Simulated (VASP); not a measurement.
# GaSb in VASP: a series of runs

The runs below take GaSb through single point, with PBE+D3(BJ).

Everything below comes from runs of VASP 6.6.1. Logs are shortened: lines on timing, memory, paths and dates and some standing lists are left out, and cuts for length are marked.

### 1 The cell of the first run

The cell holds a slab with vacuum, 2 atoms: a = 4.274 Å, b = 4.274 Å, c = 28.000 Å, α = 90.00°, β = 90.00°, γ = 120.00°.

### 2 Single point, PBE+D3(BJ)

File INCAR:

```
SYSTEM = GaSb
PREC     = Accurate       ! precision mode
ENCUT    = 400            ! plane-wave cutoff, eV
EDIFF    = 1E-6           ! SCF threshold, eV
ISMEAR   = 0              ! smearing method
SIGMA    = 0.01           ! smearing width, eV
LREAL    = .False.        ! projectors in reciprocal space
LASPH    = .True.         ! aspherical terms in the spheres
NELM     = 120            ! most SCF steps
ALGO     = Normal         ! electronic algorithm
ISIF     = 2              ! what is computed and relaxed
LWAVE    = .False.        ! write WAVECAR
LCHARG   = .False.        ! write CHGCAR
LDIPOL   = .True.       
IDIPOL   = 3            
DIPOL    = 0.5 0.5 0.500
GGA      = PE             ! functional
IVDW     = 12             ! dispersion correction
NBANDS   = 16             ! bands
GGA_COMPAT= .False.      
NELMDL   = -8
```

File KPOINTS:

```
regular mesh
0
Gamma
  9 9 1
  0 0 0
```

File POSCAR:

```
GaSb
1.0
    4.2740000000      0.0000000000      0.0000000000
   -2.1370000000      3.7013925758      0.0000000000
    0.0000000000      0.0000000000     28.0000000000
Ga Sb
1 1
Direct
    0.3333333333      0.6666666667      0.5053928571
    0.6666666667      0.3333333333      0.4946071429
```

Potentials or basis: VASP PAW PBE potentials, release 64 (Ga_d, Sb).

On the command line:

```bash
$ cat potpaw_PBE.64/Ga_d/POTCAR potpaw_PBE.64/Sb/POTCAR > POTCAR
$ mpirun -np 1 vasp_std > vasp.out
```

OUTCAR:

```text
SYSTEM = GaSb
   PREC = Accurate
   ENCUT = 400
   EDIFF = 1E-6
   ISMEAR = 0
   LREAL = .False.
   LASPH = .True.
   NELM = 120
   ISIF = 2
   GGA = PE
   IVDW = 12
   NELMDL = -8
 IVDW          = 12

 ion  position               nearest neighbor table
   1  0.333  0.667  0.505-   2 2.49   2 2.49   2 2.49
   2  0.667  0.333  0.495-   1 2.49   1 2.49   1 2.49

  LATTYP: Found a hexagonal cell.
 ALAT       =     4.2740000000
 C/A-ratio  =     6.5512400562

  Lattice vectors:

 A1 = (   4.2740000000,   0.0000000000,   0.0000000000)
 A2 = (  -2.1370000000,   3.7013925758,   0.0000000000)
 A3 = (   0.0000000000,   0.0000000000,  28.0000000000)

Analysis of symmetry for initial positions (statically):
=====================================================================
 Subroutine PRICEL returns:
 Original cell was already a primitive cell.

 Routine SETGRP: Setting up the symmetry group for a
 hexagonal supercell.

 Subroutine GETGRP returns: Found  6 space group operations
 (whereof  6 operations were pure point group operations)
 out of a pool of 24 trial point group operations.

The static configuration has the point symmetry C_3v.

Analysis of symmetry for dynamics (positions and initial velocities):
=====================================================================
 Subroutine PRICEL returns:
 Original cell was already a primitive cell.

 Routine SETGRP: Setting up the symmetry group for a
 hexagonal supercell.

 Subroutine GETGRP returns: Found  6 space group operations
 (whereof  6 operations were pure point group operations)
 out of a pool of 24 trial point group operations.

The dynamic configuration has the point symmetry C_3v.

 Subroutine INISYM returns: Found  6 space group operations
 (whereof  6 operations are pure point group operations),
 and found     1 'primitive' translations

----------------------------------------------------------------------------------------

                                     Primitive cell

  volume of cell :     442.9531

  direct lattice vectors                    reciprocal lattice vectors
     4.274000000  0.000000000  0.000000000     0.233972859  0.135084293  0.000000000
    -2.137000000  3.701392576  0.000000000     0.000000000  0.270168586  0.000000000
     0.000000000  0.000000000 28.000000000     0.000000000  0.000000000  0.035714286

  length of vectors
     4.274000000  4.274000000 28.000000000     0.270168586  0.270168586  0.035714286

  position of ions in fractional coordinates (direct lattice)
     0.333333333  0.666666667  0.505392857
     0.666666667  0.333333333  0.494607143

  ion indices of the primitive-cell ions
   primitive index   ion index
                 1           1
                 2           2

----------------------------------------------------------------------------------------

 KPOINTS: regular mesh

Automatic generation of k-mesh.
 Grid dimensions read from file:
 generate k-points for:    9    9    1

 Generating k-lattice:

  Cartesian coordinates                     Fractional coordinates (reciprocal lattice)
     0.025996984  0.015009366  0.000000000     0.111111111  0.000000000  0.000000000
     0.000000000  0.030018732  0.000000000     0.000000000  0.111111111  0.000000000
     0.000000000  0.000000000  0.035714286     0.000000000  0.000000000  1.000000000

  Length of vectors
     0.030018732  0.030018732  0.035714286

  Shift w.r.t. Gamma in fractional coordinates (k-lattice)
     0.000000000  0.000000000  0.000000000

 Subroutine IBZKPT returns following result:
 ===========================================

 Found     12 irreducible k-points:

 Following reciprocal coordinates:
            Coordinates               Weight
  0.000000  0.000000  0.000000      1.000000
  0.111111  0.000000  0.000000      6.000000
  0.222222 -0.000000  0.000000      6.000000
  0.333333 -0.000000  0.000000      6.000000
  0.444444 -0.000000  0.000000      6.000000
  0.111111  0.111111  0.000000      6.000000
  0.222222  0.111111  0.000000     12.000000
  0.333333  0.111111  0.000000     12.000000
  0.444444  0.111111  0.000000      6.000000
  0.222222  0.222222  0.000000      6.000000
  0.333333  0.222222  0.000000     12.000000
  0.333333  0.333333  0.000000      2.000000
   k-points           NKPTS =     12   k-points in BZ     NKDIM =     12   number of bands    NBANDS=     16
   number of dos      NEDOS =    301   number of ions     NIONS =      2
   total plane-waves  NPLWV = 150528
   dimension x,y,z NGX =    28 NGY =   28 NGZ =  192
   dimension x,y,z NGXF=    56 NGYF=   56 NGZF=  384
   ions per type =               1   1
   NGX,Y,Z   is equivalent  to a cutoff of  10.89, 10.89, 11.40 a.u.
   NGXF,Y,Z  is equivalent  to a cutoff of  21.78, 21.78, 22.80 a.u.
 SYSTEM =  GaSb
   PREC   = accura    normal or accurate (medium, high low for compatibility)
   ISTART =      0    job   : 0-new  1-cont  2-samecut
   ICHARG =      2    charge: 1-file 2-atom 10-const
   ISPIN  =      1    spin polarized calculation?
   LNONCOLLINEAR =      F non collinear calculations
   LSORBIT =      F    spin-orbit coupling
   LASPH  =      T    aspherical Exc in radial PAW
   ENCUT  =  400.0 eV  29.40 Ry    5.42 a.u.   6.97  6.97 45.66*2*pi/ulx,y,z
   NELM   =    120;   NELMIN=  2; NELMDL= -8     # of ELM steps
   EDIFF  = 0.1E-05   stopping-criterion for ELM
   LREAL  =      F    real-space projection
   EDIFFG = 0.1E-04   stopping-criterion for IOM
   NSW    =      0    number of steps for IOM
   IBRION =     -1    ionic relax: 0-MD 1-quasi-New 2-CG
   NFREE  =      0    steps in history (QN), initial steepest desc. (CG)
   ISIF   =      2    stress and relaxation
   ISYM   =      2    0-nonsym 1-usesym 2-fastsym
   POTIM  = 0.5000    time-step for ionic-motion
   TEBEG  =    0.0;   TEEND  =   0.0 temperature during run
   PSTRESS=    0.0 pullay stress
   NELECT =      18.0000    total number of electrons
   NUPDOWN=      -1.0000    fix difference up-down
   EMIN   =  10.00;   EMAX   =-10.00  energy-range for DOS
   EFERMI =   0.00;   METHOD = LEGACY
   ISMEAR =     0;   SIGMA  =   0.01  broadening in eV -4-tet -1-fermi 0-gaus
   EFERMI_NEDOS =   21; number of points for ismear=-14 and -15
   IALGO  =     38    algorithm
   IMIX   =      4    mixing-type and parameters
     AMIX     =   0.40;   BMIX     =  1.00
     AMIX_MAG =   1.60;   BMIX_MAG =  1.00
  volume/ion in A,a.u.               =     221.48      1494.60
  Fermi-wavevector in a.u.,A,eV,Ry     =   0.562833  1.063601  4.310071  0.316781
  Thomas-Fermi vector in A             =   1.599719
   LORBIT       =      0    0 simple, 1 ext, 2 COOP (PROOUT), +10 PAW based schemes
   GGA     = PE    functional components
   LHFCALC =     F    Hartree Fock is set to
   AEXX    =    0.0000 exact exchange contribution
   IVDW    =    12    specifies the selected vdW correction
   LEPSILON=     F    determine dielectric tensor
   LRPA    =     F    only Hartree local field effects (RPA)
 non-spin polarized calculation
 Gauss-broadening in eV      SIGMA  =   0.01
  energy-cutoff  :      400.00
  volume of cell :      442.95
 maximum number of plane-waves:      8093
 NGX is ok and might be reduce to    28
   NGX = 13   NGY = 13   NGZ = 91

 number of electron      18.0000013 magnetization

 dipolmoment           0.000000      0.000000     -0.022923 electrons x Angstroem

 Free energy of the ion-electron system (eV)
  ---------------------------------------------------
  ext. energy  EPLUGINS =         0.00000000
  ---------------------------------------------------
  free energy    TOTEN  =        -6.38102173 eV

  energy without entropy =       -6.38102173  energy(sigma->0) =       -6.38102173

 E-fermi :  -3.6406     XC(G=0):  -1.6032

 val. band max:       -3.6951910079   @ k =   0.3333   0.3333   0.0000
 cond. band min:      -3.3095142271   @ k =   0.0000   0.0000   0.0000
 fundamental gap:      0.3856767808
 Fermi energy:        -3.6405783734

 k-point     1 :       0.0000    0.0000    0.0000
  band No.  band energies     occupation
      1     -18.7943      2.00000
      2     -18.7451      2.00000
      3     -18.7451      2.00000
      4     -18.6943      2.00000
      5     -18.6943      2.00000
      6     -14.3698      2.00000
[... 8 lines left out ...]
     15       1.2142      0.00000
     16       1.6955      0.00000

 k-point     2 :       0.1111    0.0000    0.0000
  band No.  band energies     occupation
      1     -18.7922      2.00000
      2     -18.7450      2.00000
      3     -18.7417      2.00000
      4     -18.6953      2.00000
      5     -18.6942      2.00000
      6     -14.2532      2.00000
[... 8 lines left out ...]
     15       1.3358      0.00000
     16       1.7125      0.00000

 k-point     3 :       0.2222   -0.0000    0.0000
  band No.  band energies     occupation
      1     -18.7885      2.00000
      2     -18.7433      2.00000
      3     -18.7330      2.00000
      4     -18.6978      2.00000
      5     -18.6937      2.00000
      6     -13.9114      2.00000
[... 8 lines left out ...]
     15       1.7847      0.00000
     16       1.9764      0.00000

 k-point     4 :       0.3333   -0.0000    0.0000
  band No.  band energies     occupation
      1     -18.7872      2.00000
      2     -18.7391      2.00000
      3     -18.7237      2.00000
      4     -18.7004      2.00000
      5     -18.6926      2.00000
      6     -13.3864      2.00000
[... 8 lines left out ...]
     15       2.8956      0.00000
     16       3.0441      0.00000

 k-point     5 :       0.4444   -0.0000    0.0000
  band No.  band energies     occupation
      1     -18.7877      2.00000
      2     -18.7354      2.00000
      3     -18.7181      2.00000
      4     -18.7020      2.00000
      5     -18.6913      2.00000
      6     -12.8597      2.00000
[... 8 lines left out ...]
     15       3.3917      0.00000
     16       3.6533      0.00000

 k-point     6 :       0.1111    0.1111    0.0000
  band No.  band energies     occupation
      1     -18.7891      2.00000
      2     -18.7448      2.00000
      3     -18.7351      2.00000
      4     -18.6970      2.00000
      5     -18.6940      2.00000
      6     -14.0235      2.00000
[... 8 lines left out ...]
     15       1.6580      0.00000
     16       1.9741      0.00000

 k-point     7 :       0.2222    0.1111    0.0000
  band No.  band energies     occupation
      1     -18.7861      2.00000
      2     -18.7430      2.00000
      3     -18.7258      2.00000
      4     -18.6994      2.00000
      5     -18.6932      2.00000
      6     -13.5849      2.00000
[... 8 lines left out ...]
     15       2.1760      0.00000
     16       2.6160      0.00000

 k-point     8 :       0.3333    0.1111    0.0000
  band No.  band energies     occupation
      1     -18.7852      2.00000
      2     -18.7393      2.00000
      3     -18.7187      2.00000
      4     -18.7014      2.00000
      5     -18.6920      2.00000
      6     -13.0246      2.00000
[... 8 lines left out ...]
     15       2.9816      0.00000
     16       3.0880      0.00000

 k-point     9 :       0.4444    0.1111    0.0000
  band No.  band energies     occupation
      1     -18.7852      2.00000
      2     -18.7374      2.00000
      3     -18.7164      2.00000
      4     -18.7021      2.00000
      5     -18.6912      2.00000
      6     -12.6917      2.00000
[... 8 lines left out ...]
     15       3.7471      0.00000
     16       3.9619      0.00000

 k-point    10 :       0.2222    0.2222    0.0000
  band No.  band energies     occupation
      1     -18.7825      2.00000
      2     -18.7429      2.00000
      3     -18.7186      2.00000
      4     -18.7010      2.00000
      5     -18.6924      2.00000
      6     -13.0909      2.00000
[... 8 lines left out ...]
     15       2.7493      0.00000
     16       2.8875      0.00000

 k-point    11 :       0.3333    0.2222    0.0000
  band No.  band energies     occupation
      1     -18.7802      2.00000
      2     -18.7420      2.00000
      3     -18.7152      2.00000
      4     -18.7019      2.00000
      5     -18.6915      2.00000
      6     -12.6070      2.00000
[... 8 lines left out ...]
     15       3.5906      0.00000
     16       3.7315      0.00000

 k-point    12 :       0.3333    0.3333    0.0000
  band No.  band energies     occupation
      1     -18.7774      2.00000
      2     -18.7436      2.00000
      3     -18.7141      2.00000
      4     -18.7022      2.00000
      5     -18.6913      2.00000
      6     -12.3925      2.00000
[... 8 lines left out ...]
     15       3.2754      0.00000
     16       3.5351      0.00000

------------------------ aborting loop because EDIFF is reached ----------------------------------------

 vacuum level on the upper side and lower side of the slab       (xc-potential included)        -0.136         0.121

 Edisp (eV)   -0.29601

 E8    (eV) :    -0.1482

  FORCE on cell =-STRESS in cart. coord.  units (eV):
  Direction    XX          YY          ZZ          XY          YZ          ZX
  --------------------------------------------------------------------------------------
  -------------------------------------------------------------------------------------
  Total       2.37024     2.37024     0.09788     0.00000    -0.00000     0.00000
  in kB       8.57324     8.57324     0.35404     0.00000    -0.00000     0.00000
  external pressure =        5.83 kB  Pullay stress =        0.00 kB

 VOLUME and BASIS-vectors are now :
 -----------------------------------------------------------------------------
  energy-cutoff  :      400.00
  volume of cell :      442.95
      direct lattice vectors                 reciprocal lattice vectors
     4.274000000  0.000000000  0.000000000     0.233972859  0.135084293  0.000000000
    -2.137000000  3.701392576  0.000000000     0.000000000  0.270168586  0.000000000
     0.000000000  0.000000000 28.000000000     0.000000000  0.000000000  0.035714286

 POSITION                                       TOTAL-FORCE (eV/Angst)
 -----------------------------------------------------------------------------------
     -0.00000      2.46760     14.15100        -0.000000      0.000000      0.514429
      2.13700      1.23380     13.84900         0.000000     -0.000000     -0.514429
 -----------------------------------------------------------------------------------
    total drift:                                0.000005     -0.000002     -0.000278

  FREE ENERGIE OF THE ION-ELECTRON SYSTEM (eV)
  ---------------------------------------------------
  free  energy   TOTEN  =        -6.6770358274 eV

  energy  without entropy=       -6.6770358274  energy(sigma->0) =       -6.67703583

 vacuum level on the upper side and lower side of the slab         1.072         1.334
```

It took 3.6 min on 1 thread of Intel Xeon 8259CL, shared host; peak memory 0.38 GiB.

What came out:

```
Free energy                : -6.6770 eV
Largest force              : 0.514 eV/Å
Band gap on the k mesh     : 0.39 eV (least direct gap 0.99 eV)
Dispersion energy per atom : -0.148 eV
```

Forces on the atoms (eV/Å):
```
Ga   0.000  0.000  0.514
Sb   0.000  0.000 -0.514
```

Levels at points of the mesh, in eV from the valence-band top:
```
           k point  band 6  band 7  band 8  band 9  band 10  band 11  band 12  band 13
(0.00, 0.00, 0.00)  -10.67   -2.25   -0.60   -0.60     0.39     3.50     3.96     3.96
```

Caveat: spin-orbit coupling is left out, which moves the levels of the heavy elements.

(Part 1 of 3 ends here.)
